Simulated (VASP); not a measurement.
# Rh (Im-3m) in VASP: a series of runs

The runs below take Rh through single point, relaxation of volume and atoms at fixed shape, with PBE.

Program: VASP 6.6.1. These are calculated values, not measurements. Logs are shortened: lines on timing, memory, paths and dates and some standing lists are left out, and cuts for length are marked.

## 1. The cell of the first run

Symmetry: Im-3m, No. 229, cubic system. Conventional cell: a = 3.069 Å, b = 3.069 Å, c = 3.069 Å, α = 90.00°, β = 90.00°, γ = 90.00°. Rh (site symmetry m-3m) has 14 Rh at 2.66 to 3.07 Å within 3.5 Å.

This isn't the form of Rh at room conditions, which is fcc.

## 2. Single point, PBE

Input file INCAR:

```
SYSTEM = Rh
ALGO = Normal ; EDIFF = 1E-6
ENCUT = 500 ; GGA = PE
GGA_COMPAT = .FALSE. ; ISIF = 2
ISMEAR = 1 ; LASPH = .TRUE.
LCHARG = .FALSE. ; LREAL = .FALSE.
LWAVE = .FALSE. ; NBANDS = 14
NELM = 120 ; PREC = Accurate
SIGMA = 0.1
```

Input file KPOINTS:

```
k-points
0
G
  22 22 22
  0 0 0
```

Input file POSCAR:

```
Rh
1.0
   -1.5346779086      1.5346779086      1.5346779086
    1.5346779086     -1.5346779086      1.5346779086
    1.5346779086      1.5346779086     -1.5346779086
Rh
1
Direct
    0.0000000000      0.0000000000      0.0000000000
```

Potentials or basis: VASP PAW PBE potentials, release 64 (Rh_pv).

The run is started by

```sh
> cat potpaw_PBE.64/Rh_pv/POTCAR > POTCAR
> mpirun -np 1 vasp_std > vasp.out
```

OUTCAR:

```text
SYSTEM = Rh
   EDIFF = 1E-6
   ENCUT = 500
   GGA = PE
   ISIF = 2
   ISMEAR = 1
   LASPH = .TRUE.
   LREAL = .FALSE.
   NELM = 120
   PREC = Accurate

 ion  position               nearest neighbor table
   1  0.000  0.000  0.000-

  LATTYP: Found a body centered cubic cell.
 ALAT       =     3.0693558172

  Lattice vectors:

 A1 = (  -1.5346779086,   1.5346779086,   1.5346779086)
 A2 = (   1.5346779086,  -1.5346779086,   1.5346779086)
 A3 = (   1.5346779086,   1.5346779086,  -1.5346779086)

Analysis of symmetry for initial positions (statically):
=====================================================================
 Subroutine PRICEL returns:
 Original cell was already a primitive cell.

 Routine SETGRP: Setting up the symmetry group for a
 body centered cubic supercell.

 Subroutine GETGRP returns: Found 48 space group operations
 (whereof 48 operations were pure point group operations)
 out of a pool of 48 trial point group operations.

The static configuration has the point symmetry O_h .

Analysis of symmetry for dynamics (positions and initial velocities):
=====================================================================
 Subroutine PRICEL returns:
 Original cell was already a primitive cell.

 Routine SETGRP: Setting up the symmetry group for a
 body centered cubic supercell.

 Subroutine GETGRP returns: Found 48 space group operations
 (whereof 48 operations were pure point group operations)
 out of a pool of 48 trial point group operations.

The dynamic configuration has the point symmetry O_h .

 Subroutine INISYM returns: Found 48 space group operations
 (whereof 48 operations are pure point group operations),
 and found     1 'primitive' translations

----------------------------------------------------------------------------------------

                                     Primitive cell

  volume of cell :      14.4581

  direct lattice vectors                    reciprocal lattice vectors
    -1.534677909  1.534677909  1.534677909     0.000000000  0.325801262  0.325801262
     1.534677909 -1.534677909  1.534677909     0.325801262  0.000000000  0.325801262
     1.534677909  1.534677909 -1.534677909     0.325801262  0.325801262  0.000000000

  length of vectors
     2.658140111  2.658140111  2.658140111     0.460752564  0.460752564  0.460752564

  position of ions in fractional coordinates (direct lattice)
     0.000000000  0.000000000  0.000000000

  ion indices of the primitive-cell ions
   primitive index   ion index
                 1           1

----------------------------------------------------------------------------------------

 KPOINTS: k-points

Automatic generation of k-mesh.
 Grid dimensions read from file:
 generate k-points for:   22   22   22

 Generating k-lattice:

  Cartesian coordinates                     Fractional coordinates (reciprocal lattice)
     0.000000000  0.014809148  0.014809148     0.045454545  0.000000000  0.000000000
     0.014809148  0.000000000  0.014809148     0.000000000  0.045454545  0.000000000
     0.014809148  0.014809148  0.000000000     0.000000000  0.000000000  0.045454545

  Length of vectors
     0.020943298  0.020943298  0.020943298

  Shift w.r.t. Gamma in fractional coordinates (k-lattice)
     0.000000000  0.000000000  0.000000000

 Subroutine IBZKPT returns following result:
 ===========================================

 Found    328 irreducible k-points:

 Following reciprocal coordinates:
            Coordinates               Weight
  0.000000  0.000000  0.000000      1.000000
  0.045455  0.000000  0.000000     12.000000
  0.090909  0.000000  0.000000     12.000000
  0.136364  0.000000  0.000000     12.000000
  0.181818  0.000000  0.000000     12.000000
  0.227273  0.000000  0.000000     12.000000
[... 16 lines left out ...]
  0.090909  0.090909  0.000000     24.000000
  0.136364  0.090909  0.000000     48.000000
 [... further k-points ...]
   k-points           NKPTS =    328   k-points in BZ     NKDIM =    328   number of bands    NBANDS=     14
   number of dos      NEDOS =    301   number of ions     NIONS =      1
   total plane-waves  NPLWV =   8000
   dimension x,y,z NGX =    20 NGY =   20 NGZ =   20
   dimension x,y,z NGXF=    40 NGYF=   40 NGZF=   40
   ions per type =               1
   NGX,Y,Z   is equivalent  to a cutoff of  12.51, 12.51, 12.51 a.u.
   NGXF,Y,Z  is equivalent  to a cutoff of  25.02, 25.02, 25.02 a.u.
 SYSTEM =  Rh
   PREC   = accura    normal or accurate (medium, high low for compatibility)
   ISTART =      0    job   : 0-new  1-cont  2-samecut
   ICHARG =      2    charge: 1-file 2-atom 10-const
   ISPIN  =      1    spin polarized calculation?
   LNONCOLLINEAR =      F non collinear calculations
   LSORBIT =      F    spin-orbit coupling
   LASPH  =      T    aspherical Exc in radial PAW
   ENCUT  =  500.0 eV  36.75 Ry    6.06 a.u.   4.85  4.85  4.85*2*pi/ulx,y,z
   NELM   =    120;   NELMIN=  2; NELMDL= -5     # of ELM steps
   EDIFF  = 0.1E-05   stopping-criterion for ELM
   LREAL  =      F    real-space projection
   EDIFFG = 0.1E-04   stopping-criterion for IOM
   NSW    =      0    number of steps for IOM
   IBRION =     -1    ionic relax: 0-MD 1-quasi-New 2-CG
   NFREE  =      0    steps in history (QN), initial steepest desc. (CG)
   ISIF   =      2    stress and relaxation
   ISYM   =      2    0-nonsym 1-usesym 2-fastsym
   POTIM  = 0.5000    time-step for ionic-motion
   TEBEG  =    0.0;   TEEND  =   0.0 temperature during run
   PSTRESS=    0.0 pullay stress
   NELECT =      15.0000    total number of electrons
   NUPDOWN=      -1.0000    fix difference up-down
   EMIN   =  10.00;   EMAX   =-10.00  energy-range for DOS
   EFERMI =   0.00;   METHOD = LEGACY
   ISMEAR =     1;   SIGMA  =   0.10  broadening in eV -4-tet -1-fermi 0-gaus
   EFERMI_NEDOS =   21; number of points for ismear=-14 and -15
   IALGO  =     38    algorithm
   IMIX   =      4    mixing-type and parameters
     AMIX     =   0.40;   BMIX     =  1.00
     AMIX_MAG =   1.60;   BMIX_MAG =  1.00
  volume/ion in A,a.u.               =      14.46        97.57
  Fermi-wavevector in a.u.,A,eV,Ry     =   1.657301  3.131844 37.370388  2.746646
  Thomas-Fermi vector in A             =   2.745077
   LORBIT       =      0    0 simple, 1 ext, 2 COOP (PROOUT), +10 PAW based schemes
   GGA     = PE    functional components
   LHFCALC =     F    Hartree Fock is set to
   AEXX    =    0.0000 exact exchange contribution
   IVDW    =     0    specifies the selected vdW correction
   LEPSILON=     F    determine dielectric tensor
   LRPA    =     F    only Hartree local field effects (RPA)
 non-spin polarized calculation
 Methfessel and Paxton  Order N= 1 SIGMA  =   0.10
  energy-cutoff  :      500.00
  volume of cell :       14.46
 maximum number of plane-waves:       378
   NGX =  9   NGY =  9   NGZ =  9

 number of electron      15.0000004 magnetization

 Free energy of the ion-electron system (eV)
  ---------------------------------------------------
  ext. energy  EPLUGINS =         0.00000000
  ---------------------------------------------------
  free energy    TOTEN  =        -6.90214974 eV

  energy without entropy =       -6.90044108  energy(sigma->0) =       -6.90158019

 E-fermi :  10.8197     XC(G=0): -13.6904

 val. band max:       10.8180517169   @ k =  -0.1364   0.1818   0.0909
 cond. band min:      10.8199552886   @ k =   0.2727   0.1364   0.0000
 fundamental gap:      0.0019035717
 Fermi energy:        10.8197411081

 k-point     1 :       0.0000    0.0000    0.0000
  band No.  band energies     occupation
      1     -35.1305      2.00000
      2     -35.1305      2.00000
      3     -35.1305      2.00000
      4       3.4217      2.00000
      5       8.0942      2.00000
      6       8.0942      2.00000
      7       8.0942      2.00000
      8      10.4221      2.00000
      9      10.4221      2.00000
     10      29.2805      0.00000
     11      29.2805      0.00000
     12      29.2805      0.00000
     13      31.9842      0.00000
     14      38.9007      0.00000

 k-point     2 :       0.0455    0.0000    0.0000
  band No.  band energies     occupation
      1     -35.1437      2.00000
      2     -35.1349      2.00000
      3     -35.1305      2.00000
      4       3.5063      2.00000
      5       8.0607      2.00000
      6       8.0941      2.00000
      7       8.1603      2.00000
      8      10.3793      2.00000
      9      10.4243      2.00000
     10      29.3105      0.00000
     11      29.3140      0.00000
     12      29.3990      0.00000
     13      31.9841      0.00000
     14      38.0631      0.00000

 k-point     3 :       0.0909    0.0000    0.0000
  band No.  band energies     occupation
      1     -35.1821      2.00000
      2     -35.1477      2.00000
      3     -35.1305      2.00000
      4       3.7534      2.00000
      5       7.9640      2.00000
      6       8.0908      2.00000
      7       8.3563      2.00000
      8      10.2691      2.00000
      9      10.4318      2.00000
     10      29.3397      0.00000
     11      29.3769      0.00000
     12      29.7476      0.00000
     13      31.9837      0.00000
     14      36.8046      0.00000

 k-point     4 :       0.1364    0.0000    0.0000
  band No.  band energies     occupation
      1     -35.2422      2.00000
      2     -35.1678      2.00000
      3     -35.1304      2.00000
      4       4.1407      2.00000
      5       7.8154      2.00000
      6       8.0811      2.00000
      7       8.6751      2.00000
      8      10.1387      2.00000
      9      10.4465      2.00000
     10      29.1883      0.00000
     11      29.3521      0.00000
     12      30.3062      0.00000
     13      31.9837      0.00000
     14      35.8556      0.00000

 k-point     5 :       0.1818    0.0000    0.0000
  band No.  band energies     occupation
      1     -35.3189      2.00000
      2     -35.1935      2.00000
      3     -35.1304      2.00000
      4       4.6198      2.00000
      5       7.6307      2.00000
      6       8.0832      2.00000
      7       9.1043      2.00000
      8      10.0432      2.00000
      9      10.4707      2.00001
     10      28.6216      0.00000
     11      29.0804      0.00000
[... 276 lines left out ...]
 k-point    22 :       0.4545    0.0455    0.0000
  band No.  band energies     occupation
      1     -35.7520      2.00000
      2     -35.3460      2.00000
      3     -35.1355      2.00000
      4       5.3558      2.00000
      5       6.6794      2.00000
      6      10.3360      2.00000
      7      10.5802      2.00365
      8      11.6874     -0.00000
      9      12.9774      0.00000
     10      19.9570      0.00000
     11      25.4484      0.00000
     12      28.8018      0.00000
     13      31.9849      0.00000
     14      35.9918      0.00000

 k-point    23 :       0.0909    0.0909    0.0000
  band No.  band energies     occupation
      1     -35.2766      2.00000
      2     -35.1661      2.00000
      3     -35.1431      2.00000
      4       4.3656      2.00000
      5       7.8181      2.00000
      6       7.9265      2.00000
      7       8.9269      2.00000
      8      10.0399      2.00000
      9      10.4948      2.00004
     10      29.0031      0.00000
     11      29.6149      0.00000
     12      30.2404      0.00000
     13      31.9836      0.00000
     14      35.2446      0.00000

 k-point    24 :       0.1364    0.0909    0.0000
  band No.  band energies     occupation
      1     -35.3473      2.00000
      2     -35.1898      2.00000
      3     -35.1468      2.00000
      4       4.8342      2.00000
      5       7.6618      2.00000
      6       7.8595      2.00000
      7       9.4014      2.00000
      8       9.9360      2.00000
      9      10.5518      2.00100
     10      28.5587      0.00000
     11      29.1036      0.00000
     12      30.7924      0.00000
     13      31.9825      0.00000
     14      34.6067      0.00000

 [... further k-points ...]
[... 5 lines left out ...]
  --------------------------------------------------------------------------------------
  -------------------------------------------------------------------------------------
  Total        0.0138408      0.0138408      0.0138408     -0.0000000     -0.0000000      0.0000000
  in kB        1.5337696      1.5337696      1.5337696     -0.0000000     -0.0000000      0.0000000
  external PRESSURE =       1.5337696 kB  Pullay stress =       0.0000000 kB

 VOLUME and BASIS-vectors are now :
 -----------------------------------------------------------------------------
  energy-cutoff  :      500.00
  volume of cell :       14.46
      direct lattice vectors                 reciprocal lattice vectors
    -1.534677909  1.534677909  1.534677909     0.000000000  0.325801262  0.325801262
     1.534677909 -1.534677909  1.534677909     0.325801262  0.000000000  0.325801262
     1.534677909  1.534677909 -1.534677909     0.325801262  0.325801262  0.000000000

 POSITION                                       TOTAL-FORCE (eV/Angst)
 -----------------------------------------------------------------------------------
      0.00000      0.00000      0.00000        -0.000000      0.000000     -0.000000
 -----------------------------------------------------------------------------------
    total drift:                                0.000000     -0.000000      0.000000

  FREE ENERGIE OF THE ION-ELECTRON SYSTEM (eV)
  ---------------------------------------------------
  free  energy   TOTEN  =        -6.9021497408 eV

  energy  without entropy=       -6.9004410775  energy(sigma->0) =       -6.90158019
```

Wall time 34 s (1 thread of Intel Xeon 8259CL, shared host); peak memory 0.17 GiB.

Results:

- Free energy: -6.9021 eV
- Pressure: 0.2 GPa
- Band gap on the k mesh: zero (an odd number of electrons rules out a gap without spin polarisation)

(Part 1 of 2 ends here.)
